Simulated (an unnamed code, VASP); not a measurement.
**Two plane-wave programs on C**

Contents of INCAR:

```
PREC = Accurate ; ENCUT = 520
EDIFF = 1E-6 ; ISMEAR = 0
SIGMA = 0.05 ; LREAL = Auto
LASPH = True ; NELM = 60
ALGO = Normal ; ISIF = 2
LWAVE = False ; LCHARG = True
GGA = PE ; LELF = True
LVHAR = True ; NBANDS = 43
```

Contents of KPOINTS:

```
regular mesh
0
Gamma
  6 6 6
```

File POSCAR:

```
C
1.0
    3.5715485858      0.0000000000     -3.5715485858
    0.0000000000      3.5715485858     -3.5715485858
    3.5715485858      3.5715485858      0.0000000000
C
15
Direct
    0.2500000000      0.2500000000      0.2500000000
    0.2500000000      0.7500000000      0.7500000000
    0.2500000000      0.7500000000      0.2500000000
    0.7500000000      0.2500000000      0.7500000000
    0.7500000000      0.2500000000      0.2500000000
    0.7500000000      0.7500000000      0.7500000000
    0.7500000000      0.7500000000      0.2500000000
    0.1250000000      0.1250000000      0.1250000000
    0.1250000000      0.1250000000      0.6250000000
    0.1250000000      0.6250000000      0.1250000000
    0.1806319881      0.5781250000      0.6206215060
    0.6250000000      0.1250000000      0.1250000000
    0.6250000000      0.1250000000      0.6250000000
    0.6250000000      0.6250000000      0.1250000000
    0.6250000000      0.6250000000      0.6250000000
```

Input for the unnamed code:

```yaml
crystal:
  lattice:
    - [3.5715485858, 0.0, -3.5715485858]
    - [0.0, 3.5715485858, -3.5715485858]
    - [3.5715485858, 3.5715485858, 0.0]
  atoms:
    - { symbol: C, position: [0.25, 0.25, 0.25] }
    - { symbol: C, position: [0.25, 0.75, 0.75] }
    - { symbol: C, position: [0.25, 0.75, 0.25] }
    - { symbol: C, position: [0.75, 0.25, 0.75] }
    - { symbol: C, position: [0.75, 0.25, 0.25] }
    - { symbol: C, position: [0.75, 0.75, 0.75] }
    - { symbol: C, position: [0.75, 0.75, 0.25] }
    - { symbol: C, position: [0.125, 0.125, 0.125] }
    - { symbol: C, position: [0.125, 0.125, 0.625] }
    - { symbol: C, position: [0.125, 0.625, 0.125] }
    - { symbol: C, position: [0.1806319881, 0.578125, 0.620621506] }
    - { symbol: C, position: [0.625, 0.125, 0.125] }
    - { symbol: C, position: [0.625, 0.125, 0.625] }
    - { symbol: C, position: [0.625, 0.625, 0.125] }
    - { symbol: C, position: [0.625, 0.625, 0.625] }
basis:
  ecutwfc: 420
kpoints:
  mp_grid: { grid: [6, 6, 6] }
hamiltonian:
  xc: pbe
  pseudopotentials: { kind: paw, paw: { folder: soft_1 } }
scf:
  occupations: { method: gaussian, width: 0.05 }
output:
  forces: true
  stress: true
  eigenvalues: true
  write_density: true
  write_potential: true
  elf: true
  volumetric_format: npy
```

Change from the starting cell: C vacancy; atom 11 moved 0.125 of the way to it and -0.175 Å across, host rigid.

Alike in both runs: task single point; functional PBE; k mesh 6 × 6 × 6; occupations gaussian, width 0.05 eV; no spin polarisation.

|  | VASP | unnamed code |
| --- | --- | --- |
| version | VASP 6.6.1 | unnamed code |
| potentials or method | VASP PAW PBE potentials, release 64 (C) | scalar-relativistic, plane waves, PAW |
| plane-wave cutoff (eV) | 520 | 420 |
| valence electrons in the cell | 60 | 60 |

```csv
,VASP,unnamed code,unnamed code less VASP
gap on the k mesh at the Fermi level (eV),none,none,-
pressure (GPa),-6.5,-7.4,-0.90
"traceless stress, the component that is largest in VASP (GPa)",6.55,6.55,-0.004
rms of the force components (eV/Å),1.392,1.398,+0.0059
```

Atom by atom the forces differ by 0.009 eV/Å (rms over components). A gap of «none» marks a metal or a gap that the smearing closes.

Cost of the runs:

- unnamed code: 6.6 s of wall time on 4 threads of an Intel Xeon Platinum 8488C (Sapphire Rapids), started by `dft run input.yaml --threads 4 --pin off --max-ram 8192MiB --backend cpu --events-out ev --progress --plain --runs-dir out`.

Each run was timed once on a shared host, so it is rough. A time includes anything else that the run computed. The unnamed code was a development build. These times show the scale of the cost.
